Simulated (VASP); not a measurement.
Write the native input for VASP 6.6.1 that does the following.

```
Task                   : single point
Functional             : PBE
Potentials or basis    : VASP PAW PBE potentials, release 64 (Na_pv)
Cutoff                 : 520 eV
k mesh                 : 15 × 15 × 8
Occupations            : gaussian, width 0.15 eV
Spin                   : no spin polarisation
Dipole correction      : no
Further INCAR settings : ALGO = Fast; EDIFF = 1e-06; NBANDS = 14
```

The structure of Na lies in POSCAR:

```
Na
1.0
    3.9553510475      0.0000000000      0.0000000000
   -1.9776755237      3.4254344880      0.0000000000
    0.0000000000      0.0000000000      6.4617000000
Na
2
Direct
    0.3333333333      0.6666666667      0.2500000000
    0.6666666667      0.3333333333      0.7500000000
```

This isn't the form of Na at room conditions, which is bcc.

This cell differs from its parent crystal: strain +0.050 along x and y, +0.050 along z.

One way to write it, as run:

INCAR

```
PREC = Accurate
ENCUT = 520
EDIFF = 1E-6
ISMEAR = 0
SIGMA = 0.15
LREAL = False
LASPH = True
NELM = 80
ALGO = Fast
ISIF = 2
LWAVE = False
LCHARG = False
GGA = PE
NBANDS = 14
```

KPOINTS

```
regular mesh
0
Gamma
  15 15 8
```

Potentials or basis: VASP PAW PBE potentials, release 64 (Na_pv).

Command:

```sh
$ cat potpaw_PBE.64/Na_pv/POTCAR > POTCAR
$ mpirun -np 1 vasp_std > vasp.out
```

It gave:

The pressure is -0.9 GPa and the band gap on the k mesh is zero (bands 7 and 8 overlap by 3.92 eV).

Caveat: the cell differs from its parent crystal (strain +0.050 along x and y, +0.050 along z).

Wall time 2.7 min on 1 thread of Oxide Virtual Turin-like Processor, with other jobs on the host, peak memory 0.23 GiB.
